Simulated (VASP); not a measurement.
PbS:

```
Pb S
1.0
     4.19420    0.00000    0.00000
     2.09710    3.63229    0.00000
     2.09710    1.21076    3.42455
Pb S
1 1
Cartesian
  0.0000 0.0000 0.0000
  4.1942 2.4215 1.7123
```

```yaml
Program: VASP 6.6.1
Task: relaxation of cell and atoms
Functional: PBE
Potentials_or_basis: VASP PAW PBE potentials, release 64 (Pb_d, S)
Cutoff: 500 eV
k_mesh: 6 × 6 × 6
Occupations: fermi-dirac, width 0.01 eV
Spin: no spin polarisation
```

At the start: pressure 2.1 GPa; volume 26.09 Å³/atom.

Question: How do energy, volume and symmetry change on relaxing?

Answer: Over 3 steps the energy falls by 6.4 meV/atom and the volume is 27.07 Å³/atom (+3.8 %); space group Fm-3m (No. 225, to 0.1 Å) before and after.

Step by step:
| step | energy change (eV) | largest force (eV/Å) | pressure (GPa) | volume (Å³) |
| --- | --- | --- | --- | --- |
| 1 | 0.0000 | 0.0000 | 2.14 | 52.17 |
| 2 | -0.0113 | 0.0000 | -0.65 | 54.85 |
| 3 | -0.0128 | 0.0000 | 0.01 | 54.15 |

Final structure:
```xyz
2
Lattice="4.2466 0.0000 0.0000 2.1233 3.6776 0.0000 2.1233 1.2259 3.4673" Properties=species:S:1:pos:R:3 pbc="T T T"
Pb    2.1233    1.2259    3.4673
S     4.2466    2.4518    1.7337
```

The PBE cell relaxation behind this (2 atoms in its input) took 32 s of wall time on one MPI rank of Intel Xeon 8259CL. Launch command: `mpirun -np 1 vasp_std > vasp.out`. The host was shared with other jobs, which can slow a run.
